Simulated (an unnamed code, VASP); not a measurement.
## Two plane-wave programs on Cs2RbScCl6

File INCAR:

```
ALGO     = Normal         # electronic algorithm
EDIFF    = 1E-6           # SCF threshold, eV
ENCUT    = 500            # plane-wave cutoff, eV
GGA_COMPAT= F            
ISIF     = 2              # what is computed and relaxed
ISMEAR   = 0              # smearing method
LASPH    = T              # aspherical terms in the spheres
LCHARG   = T              # write CHGCAR
LELF     = T              # ELF
LREAL    = F              # projectors in reciprocal space
LVHAR    = T            
LWAVE    = F              # write WAVECAR
NBANDS   = 51             # bands
NELM     = 120            # most SCF steps
PREC     = Accurate       # precision mode
SIGMA    = 0.01           # smearing width, eV
```

Contents of KPOINTS:

```
k-points
0
Gamma
  3 3 3
```

POSCAR

```
Cs2RbScCl6
1.0
    0.0000000000      5.5748060000      5.5748060000
    5.5748060000      0.0000000000      5.5748060000
    5.5748060000      5.5748060000      0.0000000000
Cs Rb Sc Cl
2 1 1 6
Direct
    0.7500000000      0.7500000000      0.7500000000
    0.2500000000      0.2500000000      0.2500000000
    0.5000000000      0.5000000000      0.5000000000
    0.0000000000      0.0000000000      0.0000000000
    0.7767660000      0.2232340000      0.2232340000
    0.2232340000      0.2232340000      0.7767660000
    0.2232340000      0.7767660000      0.7767660000
    0.2232340000      0.7767660000      0.2232340000
    0.7767660000      0.2232340000      0.7767660000
    0.7767660000      0.7767660000      0.2232340000
```

Input for the unnamed code:

```yaml
crystal:
  lattice:
    - [0.0, 5.574806, 5.574806]
    - [5.574806, 0.0, 5.574806]
    - [5.574806, 5.574806, 0.0]
  atoms:
    - { symbol: Cs, position: [0.75, 0.75, 0.75] }
    - { symbol: Cs, position: [0.25, 0.25, 0.25] }
    - { symbol: Rb, position: [0.5, 0.5, 0.5] }
    - { symbol: Sc, position: [0.0, 0.0, 0.0] }
    - { symbol: Cl, position: [0.776766, 0.223234, 0.223234] }
    - { symbol: Cl, position: [0.223234, 0.223234, 0.776766] }
    - { symbol: Cl, position: [0.223234, 0.776766, 0.776766] }
    - { symbol: Cl, position: [0.223234, 0.776766, 0.223234] }
    - { symbol: Cl, position: [0.776766, 0.223234, 0.776766] }
    - { symbol: Cl, position: [0.776766, 0.776766, 0.223234] }
kpoints:
  mp_grid:
    grid: [3, 3, 3]
hamiltonian:
  xc: lda
scf:
  occupations:
    method: fixed
basis:
  ecutwfc: 510
output:
  forces: true
  stress: true
```

Alike in both runs: task single point; functional LDA; k mesh 3 × 3 × 3; no spin polarisation.

|  | VASP | unnamed code |
| --- | --- | --- |
| version | VASP 6.6.1 | unnamed code |
| potentials or method | VASP PAW LDA potentials, release 64 (Cs_sv, Rb_sv, Sc_sv, Cl), cutoff 500 eV | plane waves, PAW |
| occupations | gaussian, width 0.01 eV | fixed |
| valence electrons in the cell | 80 | 80 |

The unnamed code gave:

* pressure (GPa): -2.1
* rms of the force components (eV/Å): 0.096

Which values does VASP return?

Pressure (GPa): -2.1; rms of the force components (eV/Å): 0.088.

LDA's correlation is that of Perdew and Zunger in VASP and of Perdew and Wang (1992) in the unnamed code. Atom by atom the forces differ by 0.008 eV/Å (rms over components).

Spin-orbit coupling is off throughout.
